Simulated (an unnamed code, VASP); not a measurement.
BaTiO3 in VASP and in the unnamed code

Contents of INCAR:

```
  PREC = Accurate
  ENCUT = 1340
  EDIFF = 1E-6
  ISMEAR = 0
  SIGMA = 0.05
  LREAL = False
  LASPH = True
  NELM = 120
  ALGO = Normal
  ISIF = 2
  LWAVE = False
  LCHARG = False
  GGA = PE
  NBANDS = 28
  GGA_COMPAT = False
```

KPOINTS

```
Automatic mesh
0
Gamma
  6 6 6
```

The input POSCAR:

```
BaTiO3
1.0
    2.9919088721      1.6529946342      2.3563003940
   -2.9919088721      1.6529946342      2.3563003940
    0.0000000000     -3.3059892684      2.3563003940
Ba Ti O
1 1 3
Direct
    0.0049545205      0.0049545205      0.0049545205
    0.5191875227      0.5191875227      0.5191875227
    0.4883938465      0.4883938465      0.9777702638
    0.4883938465      0.9777702638      0.4883938465
    0.9777702638      0.4883938465      0.4883938465
```

Input for the unnamed code:

```yaml
crystal:
  lattice:
    - [2.9919088721, 1.6529946342, 2.356300394]
    - [-2.9919088721, 1.6529946342, 2.356300394]
    - [0.0, -3.3059892684, 2.356300394]
  atoms:
    - { symbol: Ba, position: [0.0049545205, 0.0049545205, 0.0049545205] }
    - { symbol: Ti, position: [0.5191875227, 0.5191875227, 0.5191875227] }
    - { symbol: O, position: [0.4883938465, 0.4883938465, 0.9777702638] }
    - { symbol: O, position: [0.4883938465, 0.9777702638, 0.4883938465] }
    - { symbol: O, position: [0.9777702638, 0.4883938465, 0.4883938465] }
basis:
  ecutwfc: 420
kpoints:
  mp_grid: { grid: [6, 6, 6] }
hamiltonian:
  xc: pbe
scf:
  occupations: { method: gaussian, width: 0.05 }
output:
  forces: true
  stress: true
  eigenvalues: true
  write_density: true
  write_potential: true
  elf: true
  volumetric_format: npy
```

Change from the starting cell: strain +0.0450 x Voigt [1, 0, 0, 0, 0, 0], atoms carried along.

Alike in both runs: task single point; functional PBE; k mesh 6 × 6 × 6; occupations gaussian, width 0.05 eV; no spin polarisation.

|  | VASP | unnamed code |
| --- | --- | --- |
| version | VASP 6.6.1 | unnamed code |
| potentials or method | VASP PAW PBE potentials, release 64 (Ba_sv, Ti_sv, O_h) | scalar-relativistic, plane waves, PAW |
| plane-wave cutoff (eV) | 1340 | 420 |
| valence electrons in the cell | 40 | 40 |

```csv
,VASP,unnamed code,unnamed code less VASP
gap on the k mesh at the Fermi level (eV),2.35,2.38,+0.031
least direct gap on the mesh (eV),2.89,2.90,+0.007
pressure (GPa),-5.0,-6.2,-1.15
"traceless stress, the component that is largest in VASP (GPa)",-5.72,-5.64,+0.085
rms of the force components (eV/Å),0.212,0.227,+0.0153
```

Atom by atom the forces differ by 0.024 eV/Å (rms over components).

Spin-orbit coupling is off throughout.

Run times:

|  | VASP | unnamed code |
| --- | --- | --- |
| wall time | not given | 14 s |
| run on | 1 core | 1 thread |
| processor | Intel Xeon Platinum 8488C (Sapphire Rapids) | Arm Neoverse V2 |
| launch command | `mpirun -np 1 vasp_std > vasp.out` | `dft run input.yaml --threads 1 --pin off --max-ram 2560MiB --backend cpu --events-out ev --progress --plain --runs-dir out` |

Each run was timed once on a shared host, so it is rough. A time includes anything else that the run computed. The unnamed code was a development build. These times show the scale of the cost.
